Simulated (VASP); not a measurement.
# InGaN2 (sol) (P3m1) in VASP: a series of runs

InGaN2 (sol) is run at these levels: PBEsol; tasks: relaxation of cell and atoms, single point.

Everything below comes from runs of VASP 6.6.1. Logs are shortened: lines on timing, memory, paths and dates and some standing lists are left out, and cuts for length are marked.

**1. The cell of the first run**

The structure is trigonal, space group P3m1 (No. 156). The conventional cell has a = 3.354 Å, b = 3.354 Å, c = 10.995 Å, α = 90.00°, β = 90.00°, γ = 120.00°. Within 2.8 Å of In (site symmetry 3m) lie 4 N at 2.10 to 2.14 Å. Within 2.8 Å of In (site symmetry 3m) lie 4 N at 2.11 to 2.17 Å. Ga (site symmetry 3m) has 4 N at 1.95 to 2.02 Å within 2.6 Å. Ga (site symmetry 3m) has 4 N at 1.93 to 2.02 Å within 2.6 Å. N (site symmetry 3m) has 4 In at 2.11 to 2.14 Å within 2.8 Å. N (site symmetry 3m) has 4 Ga at 1.95 to 2.02 Å within 2.6 Å. Within 2.7 Å of N (site symmetry 3m) lie 3 Ga at 2.02 Å and 1 In at 2.17 Å. Within 2.6 Å of N (site symmetry 3m) lie 1 Ga at 1.93 Å and 3 In at 2.10 Å.

**2. Relaxation of cell and atoms, PBEsol**

INCAR reads:

```
PREC     = Accurate       # precision mode
ENCUT    = 600            # plane-wave cutoff, eV
EDIFF    = 1E-6           # SCF threshold, eV
ISMEAR   = 0              # smearing method
SIGMA    = 0.01           # smearing width, eV
LREAL    = F              # projectors in reciprocal space
LASPH    = T              # aspherical terms in the spheres
NELM     = 100            # most SCF steps
ALGO     = Normal         # electronic algorithm
ISIF     = 3              # what is computed and relaxed
LWAVE    = F              # write WAVECAR
LCHARG   = F              # write CHGCAR
GGA      = PS             # functional
IBRION   = 2              # ionic algorithm
NSW      = 100            # ionic steps
EDIFFG   = -0.002         # ionic threshold
```

KPOINTS reads:

```
regular mesh
0
Gamma
  12 12 4
```

POSCAR reads:

```
InGaN2
1.0
    3.3540804645      0.0000000000      0.0000000000
   -1.6770402322      2.9047188886      0.0000000000
    0.0000000000      0.0000000000     10.9954531745
In Ga N
2 2 4
Direct
    0.3333333333      0.6666666667     -0.0092865195
    0.6666666667      0.3333333333      0.2607735246
    0.3333333333      0.6666666667      0.5115759847
    0.6666666667      0.3333333333      0.7415981620
    0.3333333333      0.6666666667      0.1855376477
    0.3333333333      0.6666666667      0.6886365248
    0.6666666667      0.3333333333      0.4584026907
    0.6666666667      0.3333333333      0.9167619849
```

Potentials or basis: VASP PAW PBE potentials, release 64 (In_d, Ga_d, N).

Launch:

```sh
$ cat potpaw_PBE.64/In_d/POTCAR potpaw_PBE.64/Ga_d/POTCAR potpaw_PBE.64/N/POTCAR > POTCAR
$ mpirun -np 1 vasp_std > vasp.out
```

OUTCAR:

```text
PREC = Accurate
   ENCUT = 600
   EDIFF = 1E-6
   ISMEAR = 0
   LREAL = F
   LASPH = T
   NELM = 100
   ISIF = 3
   GGA = PS
   IBRION = 2
   NSW = 100
   EDIFFG = -0.002

 ion  position               nearest neighbor table
   1  0.333  0.667  0.991-   8 2.10   8 2.10   8 2.10   5 2.14   4 3.35   4 3.35   4 3.35   2 3.55
                             2 3.55   2 3.55
   2  0.667  0.333  0.261-   5 2.11   5 2.11   5 2.11   7 2.17   3 3.37   3 3.37   3 3.37   1 3.55
                             1 3.55   1 3.55
   3  0.333  0.667  0.512-   6 1.95   7 2.02   7 2.02   7 2.02   2 3.37   2 3.37   2 3.37
   4  0.667  0.333  0.742-   8 1.93   6 2.02   6 2.02   6 2.02   1 3.35   1 3.35   1 3.35
   5  0.333  0.667  0.186-   2 2.11   2 2.11   2 2.11   1 2.14
   6  0.333  0.667  0.689-   3 1.95   4 2.02   4 2.02   4 2.02
   7  0.667  0.333  0.458-   3 2.02   3 2.02   3 2.02   2 2.17
   8  0.667  0.333  0.917-   4 1.93   1 2.10   1 2.10   1 2.10

  LATTYP: Found a hexagonal cell.
 ALAT       =     3.3540804645
 C/A-ratio  =     3.2782317809

  Lattice vectors:

 A1 = (   3.3540804645,   0.0000000000,   0.0000000000)
 A2 = (  -1.6770402322,   2.9047188886,   0.0000000000)
 A3 = (   0.0000000000,   0.0000000000,  10.9954531745)

Analysis of symmetry for initial positions (statically):
=====================================================================
 Subroutine PRICEL returns:
 Original cell was already a primitive cell.

 Routine SETGRP: Setting up the symmetry group for a
 hexagonal supercell.

 Subroutine GETGRP returns: Found  6 space group operations
 (whereof  6 operations were pure point group operations)
 out of a pool of 24 trial point group operations.

The static configuration has the point symmetry C_3v.

Analysis of symmetry for dynamics (positions and initial velocities):
=====================================================================
 Subroutine PRICEL returns:
 Original cell was already a primitive cell.

 Routine SETGRP: Setting up the symmetry group for a
 hexagonal supercell.

 Subroutine GETGRP returns: Found  6 space group operations
 (whereof  6 operations were pure point group operations)
 out of a pool of 24 trial point group operations.

The dynamic configuration has the point symmetry C_3v.

 Subroutine INISYM returns: Found  6 space group operations
 (whereof  6 operations are pure point group operations),
 and found     1 'primitive' translations

----------------------------------------------------------------------------------------

                                     Primitive cell

  volume of cell :     107.1250

  direct lattice vectors                    reciprocal lattice vectors
     3.354080464  0.000000000  0.000000000     0.298144308  0.172133697  0.000000000
    -1.677040232  2.904718889  0.000000000     0.000000000  0.344267393  0.000000000
     0.000000000  0.000000000 10.995453174     0.000000000  0.000000000  0.090946684

  length of vectors
     3.354080464  3.354080464 10.995453174     0.344267393  0.344267393  0.090946684

  position of ions in fractional coordinates (direct lattice)
     0.333333333  0.666666667  0.990713480
     0.666666667  0.333333333  0.260773525
     0.333333333  0.666666667  0.511575985
     0.666666667  0.333333333  0.741598162
     0.333333333  0.666666667  0.185537648
     0.333333333  0.666666667  0.688636525
     0.666666667  0.333333333  0.458402691
     0.666666667  0.333333333  0.916761985

  ion indices of the primitive-cell ions
   primitive index   ion index
                 1           1
                 2           2
                 3           3
                 4           4
                 5           5
                 6           6
                 7           7
                 8           8

----------------------------------------------------------------------------------------

 KPOINTS: regular mesh

Automatic generation of k-mesh.
 Grid dimensions read from file:
 generate k-points for:   12   12    4

 Generating k-lattice:

  Cartesian coordinates                     Fractional coordinates (reciprocal lattice)
     0.024845359  0.014344475  0.000000000     0.083333333  0.000000000  0.000000000
     0.000000000  0.028688949  0.000000000     0.000000000  0.083333333  0.000000000
     0.000000000  0.000000000  0.022736671     0.000000000  0.000000000  0.250000000

  Length of vectors
     0.028688949  0.028688949  0.022736671

  Shift w.r.t. Gamma in fractional coordinates (k-lattice)
     0.000000000  0.000000000  0.000000000

 Subroutine IBZKPT returns following result:
 ===========================================

 Found     69 irreducible k-points:

 Following reciprocal coordinates:
            Coordinates               Weight
  0.000000  0.000000  0.000000      1.000000
  0.083333  0.000000  0.000000      6.000000
  0.166667  0.000000  0.000000      6.000000
  0.250000  0.000000  0.000000      6.000000
  0.333333  0.000000  0.000000      6.000000
  0.416667  0.000000  0.000000      6.000000
[... 16 lines left out ...]
  0.166667  0.000000  0.250000      6.000000
  0.000000  0.166667  0.250000      6.000000
 [... further k-points ...]
   k-points           NKPTS =     69   k-points in BZ     NKDIM =     69   number of bands    NBANDS=     43
   number of dos      NEDOS =    301   number of ions     NIONS =      8
   total plane-waves  NPLWV =  70560
   dimension x,y,z NGX =    28 NGY =   28 NGZ =   90
   dimension x,y,z NGXF=    56 NGYF=   56 NGZF=  180
   ions per type =               2   2   4
   NGX,Y,Z   is equivalent  to a cutoff of  13.88, 13.88, 13.61 a.u.
   NGXF,Y,Z  is equivalent  to a cutoff of  27.76, 27.76, 27.22 a.u.
 SYSTEM =  unknown system
   PREC   = accura    normal or accurate (medium, high low for compatibility)
   ISTART =      0    job   : 0-new  1-cont  2-samecut
   ICHARG =      2    charge: 1-file 2-atom 10-const
   ISPIN  =      1    spin polarized calculation?
   LNONCOLLINEAR =      F non collinear calculations
   LSORBIT =      F    spin-orbit coupling
   LASPH  =      T    aspherical Exc in radial PAW
   ENCUT  =  600.0 eV  44.10 Ry    6.64 a.u.   6.70  6.70 21.96*2*pi/ulx,y,z
   NELM   =    100;   NELMIN=  2; NELMDL= -5     # of ELM steps
   EDIFF  = 0.1E-05   stopping-criterion for ELM
   LREAL  =      F    real-space projection
   EDIFFG = -.2E-02   stopping-criterion for IOM
   NSW    =    100    number of steps for IOM
   IBRION =      2    ionic relax: 0-MD 1-quasi-New 2-CG
   NFREE  =      1    steps in history (QN), initial steepest desc. (CG)
   ISIF   =      3    stress and relaxation
   ISYM   =      2    0-nonsym 1-usesym 2-fastsym
   POTIM  = 0.5000    time-step for ionic-motion
   TEBEG  =    0.0;   TEEND  =   0.0 temperature during run
   PSTRESS=    0.0 pullay stress
   NELECT =      72.0000    total number of electrons
   NUPDOWN=      -1.0000    fix difference up-down
   EMIN   =  10.00;   EMAX   =-10.00  energy-range for DOS
   EFERMI =   0.00;   METHOD = LEGACY
   ISMEAR =     0;   SIGMA  =   0.01  broadening in eV -4-tet -1-fermi 0-gaus
   EFERMI_NEDOS =   21; number of points for ismear=-14 and -15
   IALGO  =     38    algorithm
   IMIX   =      4    mixing-type and parameters
     AMIX     =   0.40;   BMIX     =  1.00
     AMIX_MAG =   1.60;   BMIX_MAG =  1.00
  volume/ion in A,a.u.               =      13.39        90.36
  Fermi-wavevector in a.u.,A,eV,Ry     =   1.434021  2.709906 27.979230  2.056415
  Thomas-Fermi vector in A             =   2.553475
   LORBIT       =      0    0 simple, 1 ext, 2 COOP (PROOUT), +10 PAW based schemes
   GGA     = PS    functional components
   LHFCALC =     F    Hartree Fock is set to
   AEXX    =    0.0000 exact exchange contribution
   IVDW    =     0    specifies the selected vdW correction
   LEPSILON=     F    determine dielectric tensor
   LRPA    =     F    only Hartree local field effects (RPA)
 conjugate gradient relaxation of ions
 non-spin polarized calculation
 Gauss-broadening in eV      SIGMA  =   0.01
  energy-cutoff  :      600.00
  volume of cell :      107.12
 maximum number of plane-waves:      3608
 NGX is ok and might be reduce to    28
   NGX = 13   NGY = 13   NGZ = 43

--------------------------------------- Ionic step        1  -------------------------------------------

 number of electron      72.0000011 magnetization

 Free energy of the ion-electron system (eV)
  ---------------------------------------------------
  ext. energy  EPLUGINS =         0.00000000
  ---------------------------------------------------
  free energy    TOTEN  =       -48.81292975 eV

  energy without entropy =      -48.81292975  energy(sigma->0) =      -48.81292975

------------------------ aborting loop because EDIFF is reached ----------------------------------------

  FORCE on cell =-STRESS in cart. coord.  units (eV):
  Direction    XX          YY          ZZ          XY          YZ          ZX
  --------------------------------------------------------------------------------------
  -------------------------------------------------------------------------------------
  Total        0.0039024      0.0039024     -0.0080893      0.0000000      0.0000000     -0.0000000
  in kB        0.0583651      0.0583651     -0.1209842      0.0000000      0.0000000     -0.0000000
  external PRESSURE =      -0.0014180 kB  Pullay stress =       0.0000000 kB
[... 107 lines left out ...]
  FREE ENERGIE OF THE ION-ELECTRON SYSTEM (eV)
  ---------------------------------------------------
  free  energy   TOTEN  =       -48.8130049245 eV

  energy  without entropy=      -48.8130049245  energy(sigma->0) =      -48.81300492

[... ionic steps 4 to 10 ...]

--------------------------------------- Ionic step       11  -------------------------------------------

 number of electron      72.0000011 magnetization

------------------------ aborting loop because EDIFF is reached ----------------------------------------
[... 79 lines left out ...]
--------------------------------------- Ionic step       13  -------------------------------------------

 number of electron      72.0000011 magnetization

 Free energy of the ion-electron system (eV)
  ---------------------------------------------------
  ext. energy  EPLUGINS =         0.00000000
  ---------------------------------------------------
  free energy    TOTEN  =       -48.81302986 eV

  energy without entropy =      -48.81302986  energy(sigma->0) =      -48.81302986

 E-fermi :   6.2218     XC(G=0): -11.3939

 val. band max:        6.1678437225   @ k =   0.0000   0.0000   0.0000
 cond. band min:       6.3772813984   @ k =   0.0000   0.0000   0.0000
 fundamental gap:      0.2094376759
 Fermi energy:         6.2218390617

 k-point     1 :       0.0000    0.0000    0.0000
  band No.  band energies     occupation
      1      -9.4003      2.00000
      2      -9.0301      2.00000
      3      -8.9576      2.00000
      4      -8.8830      2.00000
      5      -7.6819      2.00000
      6      -7.6819      2.00000
[... 1093 lines left out ...]
     42      13.1573      0.00000
     43      13.5028      0.00000

 [... further k-points ...]
[... 5 lines left out ...]
  --------------------------------------------------------------------------------------
  -------------------------------------------------------------------------------------
  Total        0.0028097      0.0028097      0.0158091      0.0000000      0.0000000      0.0000000
  in kB        0.0420231      0.0420231      0.2364496      0.0000000      0.0000000      0.0000000
  external PRESSURE =       0.1068319 kB  Pullay stress =       0.0000000 kB
[... 23 lines left out ...]
  FREE ENERGIE OF THE ION-ELECTRON SYSTEM (eV)
  ---------------------------------------------------
  free  energy   TOTEN  =       -48.8130298613 eV

  energy  without entropy=      -48.8130298613  energy(sigma->0) =      -48.81302986

 reached required accuracy - stopping structural energy minimisation
```

It took 15 min on 1 thread of Intel Xeon 6975P-C (Granite Rapids), shared host; peak memory 0.49 GiB.

What came out:

```yaml
Free_energy: -48.8130 eV
Energy_gained_by_relaxing: 0.0 meV/atom
Ionic_steps: 13
Pressure_after_relaxing: 0.0 GPa
Band_gap_on_the_k_mesh: 0.21 eV, direct
```

The path:
| step | energy change (eV) | largest force (eV/Å) | pressure (GPa) | volume (Å³) |
| --- | --- | --- | --- | --- |
| 1 | 0.0000 | 0.0421 | 0.00 | 107.12 |
| 2 | -0.0001 | 0.0211 | 0.03 | 107.12 |
| 3 | -0.0001 | 0.0103 | 0.02 | 107.12 |
| 4 | -0.0001 | 0.0062 | -0.03 | 107.15 |
| 5 | -0.0001 | 0.0055 | -0.04 | 107.16 |
| 6 | -0.0001 | 0.0070 | 0.01 | 107.12 |
| 7 | -0.0001 | 0.0062 | -0.03 | 107.13 |
| 8 | -0.0001 | 0.0051 | 0.08 | 107.08 |
| 9 | -0.0001 | 0.0037 | 0.01 | 107.12 |
| 10 | -0.0001 | 0.0056 | 0.01 | 107.12 |
| 11 | -0.0001 | 0.0044 | -0.01 | 107.12 |
| 12 | -0.0001 | 0.0017 | 0.01 | 107.12 |
| 13 | -0.0001 | 0.0015 | 0.01 | 107.12 |

Final structure:
```
In Ga N
1.0
     3.35328    0.00000    0.00000
    -1.67664    2.90403    0.00000
     0.00000    0.00000   11.00038
In Ga N
2 2 4
Direct
  0.33333 0.66667 0.99076
  0.66667 0.33333 0.26082
  0.33333 0.66667 0.51171
  0.66667 0.33333 0.74176
  0.33333 0.66667 0.18543
  0.33333 0.66667 0.68852
  0.66667 0.33333 0.45836
  0.66667 0.33333 0.91663
```

Levels at points of the mesh, in eV from the valence-band top:
```tsv
k point	band 32	band 33	band 34	band 35	band 36	band 37	band 38	band 39	band 40	band 41
(0.00, 0.00, 0.00)	-0.45	-0.45	-0.39	0.00	0.00	0.21	2.58	2.88	3.26	6.50
(0.50, 0.00, 0.00)	-2.08	-2.03	-1.99	-1.77	-0.95	3.22	3.39	4.24	4.41	5.07
(0.00, 0.00, 0.50)	-0.96	-0.38	-0.38	-0.03	-0.03	1.37	1.83	2.84	3.49	6.39
(0.50, 0.00, 0.50)	-2.30	-1.97	-1.70	-1.48	-1.07	3.07	3.37	3.92	4.65	5.88
```

Caveat: the PAW data sets were made with another functional, which shifts forces and pressure a little; spin-orbit coupling is left out, which moves the levels of the heavy elements.

(Continued in part 2 of 2.)
